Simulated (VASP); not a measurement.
Input of a VASP 6.6.1 run:

POSCAR

```
W
1.0
    0.0000000000      4.0600000000      4.0600000000
    4.0600000000      0.0000000000      4.0600000000
    4.0600000000      4.0600000000      0.0000000000
W
8
Direct
    0.0042661350      0.0042661350      0.0042661350
    0.0000000000      0.0000000000      0.5000000000
    0.0000000000      0.5000000000      0.0000000000
    0.0000000000      0.5000000000      0.5000000000
    0.5000000000      0.0000000000      0.0000000000
    0.5000000000      0.0000000000      0.5000000000
    0.5000000000      0.5000000000      0.0000000000
    0.5000000000      0.5000000000      0.5000000000
```

Contents of INCAR.step1:

```
PREC = Accurate ; ENCUT = 520
ISMEAR = 0 ; SIGMA = 0.15
LREAL = F ; LASPH = T
NELM = 60 ; NBANDS = 66
GGA = PE ; ALGO = Normal
EDIFF = 1E-4 ; LWAVE = T
LCHARG = F ; KPAR = 2
```

File INCAR.step2:

```
PREC = Accurate ; ENCUT = 520
EDIFF = 1E-7 ; ISMEAR = 0
SIGMA = 0.15 ; LREAL = F
LASPH = T ; NELM = 60
ALGO = Normal ; ISIF = 2
LWAVE = F ; LCHARG = F
METAGGA = R2SCAN ; LMIXTAU = T
NBANDS = 66 ; ISTART = 1
KPAR = 2
```

KPOINTS

```
Automatic mesh
0
Gamma
  10 10 10
```

Potentials or basis: VASP PAW PBE potentials, release 64 (W_sv).

Command:

```bash
$ cat potpaw_PBE.64/W_sv/POTCAR > POTCAR
$ cp INCAR.step1 INCAR
$ mpirun -np 2 vasp_std > vasp.out
$ cp INCAR.step2 INCAR
$ mpirun -np 2 vasp_std > vasp.out
```

Problem. Estimate the largest force.

Solution. 0.603 eV/Å.

Problem. Predict the band gap on the k mesh.

Solution. Zero (bands 56 and 57 overlap by 0.77 eV).

Stress tensor (GPa, compression positive):
```
-7.76 -0.15 -0.15
-0.15 -7.76 -0.15
-0.15 -0.15 -7.76
```

Caveat: the cell differs from its parent crystal (atom 1 (W) moved +0.060 Å along Cartesian [1 1 1]); the cell stands under tension; the PAW data sets were made with another functional, which shifts forces and pressure a little; spin-orbit coupling is left out, which moves the levels of the heavy elements.

Cost: the r2SCAN single point behind this (8 atoms in its input) took 18 min of wall time on 2 MPI ranks of Intel Xeon 6975P-C (Granite Rapids). The host was shared with other jobs.
